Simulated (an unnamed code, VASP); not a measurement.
# Fe: VASP beside the unnamed code

File INCAR:

```
PREC = Accurate ; ENCUT = 520
EDIFF = 1E-8 ; ISMEAR = -1
SIGMA = 0.05 ; LREAL = F
LASPH = T ; NELM = 150
ALGO = Normal ; ISIF = 2
LWAVE = F ; LCHARG = F
ISPIN = 2 ; MAGMOM = 3
LORBIT = 11 ; LMAXMIX = 4
GGA = PE ; LEFG = T
NBANDS = 14
```

KPOINTS

```
regular mesh
0
Gamma
  20 20 20
```

Contents of POSCAR:

```
Fe
1.0
   -1.4485300791      1.4485300791      1.4485300791
    1.4485300791     -1.4485300791      1.4485300791
    1.4485300791      1.4485300791     -1.4485300791
Fe
1
Direct
    0.0000000000      0.0000000000      0.0000000000
```

Input for the unnamed code:

```yaml
crystal:
  lattice:
    - [-1.4485300791, 1.4485300791, 1.4485300791]
    - [1.4485300791, -1.4485300791, 1.4485300791]
    - [1.4485300791, 1.4485300791, -1.4485300791]
  atoms:
    - { symbol: Fe, position: [0.0, 0.0, 0.0], spin: 3.0 }
magnetization:
  spin_polarized: true
kpoints:
  mp_grid: { grid: [20, 20, 20] }
scf:
  occupations: { method: fermi_dirac, width: 0.05 }
hamiltonian:
  xc: pbe
  pseudopotentials: { kind: paw }
output:
  forces: true
  stress: true
  eigenvalues: true
  efg: { contact_densities: true }
```

Change from the starting cell: volume scaled by 1.02, PAW files.

Alike in both runs: task electric field gradients; functional PBE; k mesh 20 × 20 × 20; occupations fermi-dirac, width 0.05 eV; collinear spin.

|  | VASP | unnamed code |
| --- | --- | --- |
| version | VASP 6.6.1 | unnamed code |
| potentials or method | VASP PAW PBE potentials, release 64 (Fe) | PAW with the unnamed code's default frozen-core files, scalar-relativistic |
| plane-wave cutoff (eV) | 520 | 420 |
| valence electrons in the cell | 8 | 16 |

The unnamed code gave:

- pressure (GPa): -11.1
- net moment per atom (μB): 2.28
- size of the moment on the site where the two differ most (μB): 2.34

Task: What did VASP give for the same quantities?

Result: Pressure (GPa): -10.8; net moment per atom (μB): 2.31; size of the moment on the site where the two differ most (μB): 2.32.

Site moments also hang on the region over which each program counts them. VASP's potentials hold 8 valence electrons a cell and the unnamed code's 16, so a difference there can come from the potentials and not from the codes.
